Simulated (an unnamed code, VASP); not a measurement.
**SnSe: VASP beside the unnamed code**

The input INCAR:

```
PREC = Accurate
ENCUT = 500
EDIFF = 1E-6
ISMEAR = -1
SIGMA = 0.01
LREAL = False
LASPH = True
NELM = 120
ALGO = Normal
ISIF = 2
LWAVE = False
LCHARG = False
GGA = PS
NBANDS = 17
GGA_COMPAT = False
```

File KPOINTS:

```
Automatic mesh
0
Gamma
  7 7 7
```

Contents of POSCAR:

```
SnSe
1.0
    0.0000000000      3.0401000000      3.0100000000
    3.0401000000      0.0000000000      3.0100000000
    3.0401000000      3.0401000000      0.0000000000
Sn Se
1 1
Direct
    0.0000000000      0.0000000000      0.0000000000
    0.5000000000      0.5000000000      0.5000000000
```

Input for the unnamed code:

```yaml
crystal:
  lattice:
    - [0.0, 3.0401, 3.01]
    - [3.0401, 0.0, 3.01]
    - [3.0401, 3.0401, 0.0]
  atoms:
    - { symbol: Sn, position: [0.0, 0.0, 0.0] }
    - { symbol: Se, position: [0.5, 0.5, 0.5] }
kpoints:
  mp_grid: { grid: [7, 7, 7] }
  band_path:
    path:
      - [0.0, 0.0, 0.0]
      - [0.0, 0.5, 0.5]
      - [0.25, 0.75, 0.5]
      - [0.0, 0.5, 0.0]
      - [0.0, 0.0, 0.0]
      - [0.5, 0.5, 0.0]
      - [0.3775125, 0.6224875, 0.0]
      - [-0.3775125, 0.3775125, 0.0]
      - [0.0, 0.0, 0.0]
    npoints: 5
scf:
  occupations: { method: fermi_dirac, width: 0.01 }
hamiltonian:
  xc: pbesol
  pseudopotentials: { kind: all_electron, lapw: { basis_error: 0.0005 } }
output:
  forces: true
  stress: true
  eigenvalues: true
```

Change from the starting cell: equal xx and yy strain of +1 %.

Alike in both runs: task single point; functional PBEsol; k mesh 7 × 7 × 7; occupations fermi-dirac, width 0.01 eV; no spin polarisation.

|  | VASP | unnamed code |
| --- | --- | --- |
| version | VASP 6.6.1 | unnamed code |
| potentials or method | VASP PAW PBE potentials, release 64 (Sn_d, Se), cutoff 500 eV | all-electron LAPW, scalar-relativistic |

|  | VASP | unnamed code | unnamed code less VASP |
| --- | --- | --- | --- |
| gap on the k mesh at the Fermi level (eV) | 0.74 | 0.74 | +0.002 |
| pressure (GPa) | -2.8 | -2.8 | -0.01 |
| traceless stress, the component that is largest in VASP (GPa) | 0.70 | 0.70 | -0.005 |

VASP's potentials were made for PBE, not for PBEsol. The unnamed code ran all-electron here, and VASP with PAW potentials.

Run times:

- unnamed code: 14 s of wall time on 1 thread of an Arm Neoverse V2, started by `dft run input.yaml --threads 1 --pin off --max-ram 3072MiB --backend cpu --events-out ev --progress --plain --runs-dir out`.

Each run was timed once on a shared host, so it is rough. A time includes anything else that the run computed. The unnamed code was a development build. These times show the scale of the cost.
